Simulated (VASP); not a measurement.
Set up this calculation in VASP 6.6.1, as the native input.

| Quantity | Value |
| --- | --- |
| Task | single point |
| Functional | r2SCAN |
| Dispersion | D3(BJ) |
| Potentials or basis | VASP PAW PBE potentials, release 64 (C, Zn, Ca_sv) |
| Cutoff | 660 eV |
| k mesh | 4 × 4 × 4 |
| Occupations | fermi-dirac, width 0.0151 eV |
| Spin | no spin polarisation |
| Dipole correction | no |
| Further INCAR settings | ALGO = Normal; EDIFF = 1e-06; NBANDS = 31 |

Ca3ZnC:

```xyz
5
Lattice="4.5580 0.0000 0.0000 0.0000 4.5580 0.0000 0.0000 0.0000 4.5580" Properties=species:S:1:pos:R:3 pbc="T T T"
C     2.2790    2.2790    2.2790
Zn    0.0000    0.0000    0.0000
Ca    0.0000    2.2790    2.2790
Ca    2.2790    0.0000    2.2790
Ca    2.2790    2.2790    0.0000
```

These files were run (other wordings do the same):

POSCAR

```
Ca3ZnC
1.0
    4.5579620000      0.0000000000      0.0000000000
    0.0000000000      4.5579620000      0.0000000000
    0.0000000000      0.0000000000      4.5579620000
C Zn Ca
1 1 3
Direct
    0.5000000000      0.5000000000      0.5000000000
    0.0000000000      0.0000000000      0.0000000000
    0.0000000000      0.5000000000      0.5000000000
    0.5000000000      0.0000000000      0.5000000000
    0.5000000000      0.5000000000      0.0000000000
```

INCAR.step1

```
PREC = Accurate ; ENCUT = 660
ISMEAR = -1 ; SIGMA = 0.0151
LREAL = F ; LASPH = T
NELM = 120 ; NBANDS = 31
GGA = PE ; ALGO = Normal
EDIFF = 1E-5 ; LWAVE = T
LCHARG = F ; GGA_COMPAT = F
```

INCAR.step2

```
PREC = Accurate ; ENCUT = 660
EDIFF = 1E-6 ; ISMEAR = -1
SIGMA = 0.0151 ; LREAL = F
LASPH = T ; NELM = 120
ALGO = Normal ; ISIF = 2
LWAVE = F ; LCHARG = F
METAGGA = R2SCAN ; LMIXTAU = T
IVDW = 12 ; VDW_S6 = 1.0
VDW_S8 = 0.78981345 ; VDW_A1 = 0.49484001
VDW_A2 = 5.73083694 ; NBANDS = 31
ISTART = 1 ; GGA_COMPAT = F
```

KPOINTS

```
regular mesh
0
Gamma
  4 4 4
```

Potentials or basis: VASP PAW PBE potentials, release 64 (C, Zn, Ca_sv).

Command:

```bash
$ cat potpaw_PBE.64/C/POTCAR potpaw_PBE.64/Zn/POTCAR potpaw_PBE.64/Ca_sv/POTCAR > POTCAR
$ cp INCAR.step1 INCAR
$ mpirun -np 1 vasp_std > vasp.out
$ cp INCAR.step2 INCAR
$ mpirun -np 1 vasp_std > vasp.out
```

It gave:

| Quantity | Value |
| --- | --- |
| Pressure | 21.0 GPa |
| Band gap on the k mesh | zero (bands 23 and 24 overlap by 1.36 eV) |
| Dispersion energy per atom | -0.165 eV |

Caveat: three body term missing; the cell stands under pressure; the PAW data sets were made with another functional, which shifts forces and pressure a little.

It took 4.3 min on 1 thread of Intel Xeon 8481C, with other jobs on the host, peak memory 0.29 GiB.
